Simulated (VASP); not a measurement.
A run of VASP 6.6.1 is set up as follows.

The input INCAR:

```
SYSTEM = Os
PREC     = Accurate       ! precision mode
ENCUT    = 520            ! plane-wave cutoff, eV
EDIFF    = 1E-8           ! SCF threshold, eV
ISMEAR   = -1             ! smearing method
SIGMA    = 0.03           ! smearing width, eV
LREAL    = .False.        ! projectors in reciprocal space
LASPH    = .True.         ! aspherical terms in the spheres
NELM     = 60             ! most SCF steps
ALGO     = Normal         ! electronic algorithm
ISIF     = 2              ! what is computed and relaxed
LWAVE    = .False.        ! write WAVECAR
LCHARG   = .False.        ! write CHGCAR
GGA      = PS             ! functional
LEFG     = .True.       
NBANDS   = 10             ! bands
```

The input KPOINTS:

```
Automatic mesh
0
Gamma
  14 14 14
  0 0 0
```

The input POSCAR:

```
Os
1.0
    0.0000000000      1.9061000000      1.9450000000
    1.9061000000      0.0000000000      1.9450000000
    1.9061000000      1.9061000000      0.0000000000
Os
1
Direct
    0.0000000000      0.0000000000      0.0000000000
```

Potentials or basis: VASP PAW PBE potentials, release 64 (Os).

Run with:

```bash
$ cat potpaw_PBE.64/Os/POTCAR > POTCAR
$ mpirun -np 1 vasp_std > vasp.out
```

Predict the band gap on the k mesh.

zero (bands 4 and 5 overlap by 3.77 eV).

Estimate the pressure.

-4.9 GPa.

Stress tensor (GPa, compression positive):
```
-2.97  0.00  0.00
 0.00 -2.97  0.00
 0.00  0.00 -8.86
```

Caveat: the cell differs from its parent crystal (equal xx and yy strain of -2 %); the stress differs along the axes, from -9 to -3 GPa; without QUAD_EFG the Cq values of the log hold for a quadrupole moment of 1 mb, not for the nuclei; the PAW data sets were made with another functional, which shifts forces and pressure a little; spin-orbit coupling is left out, which moves the levels of the heavy elements.

Time and hardware: the VASP run behind this took 26 s of wall time on one MPI rank of Intel Xeon 8481C. The host was shared with other jobs, which can slow a run.
